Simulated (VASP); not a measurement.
Runs of VASP 6.6.1 on H4NF. The structure is that of space group P6_3mc (No. 186), or close to it. The cells are those of the table. 

```csv
cell,gap on the mesh (eV),pressure (GPa),largest force (eV/Å)
"atoms relaxed from a = 4.369, b = 4.369, c = 7.068 Å, angles 90.0, 90.0, 120.0°, 12 atoms",6.68,1.0,0.01
"atoms relaxed from a = 4.339, b = 4.339, c = 7.018 Å, angles 90.0, 90.0, 120.0°, 12 atoms",6.73,1.8,0.01
"atoms relaxed from a = 4.399, b = 4.399, c = 7.117 Å, angles 90.0, 90.0, 120.0°, 12 atoms",(a),0.3,0.01
"atoms relaxed from a = 4.429, b = 4.429, c = 7.165 Å, angles 90.0, 90.0, 120.0°, 12 atoms",6.56,-0.4,-
```

Alike in all rows: task relaxation of the atoms; level r2SCAN; potentials or basis VASP PAW PBE potentials, release 64 (H, N, F); no spin polarisation; k mesh 6 × 6 × 4; cutoff (eV) 520; smearing fermi-dirac 0.02 eV.

Task: Estimate the missing entries.

Result: (a) 6.62.

Caveats: the PAW data sets were made with another functional, which shifts forces and pressure a little.

A k mesh can miss the band edges.

Timing: 4 timed runs behind this (r2SCAN relaxation; inputs of 12 atoms) took 2.8 to 4.2 min of wall time each, on 2 MPI ranks of Intel Xeon Platinum 8488C (Sapphire Rapids). Launch command: `mpirun -np 2 vasp_std > vasp.out`. The hosts were shared, so the times are rough.
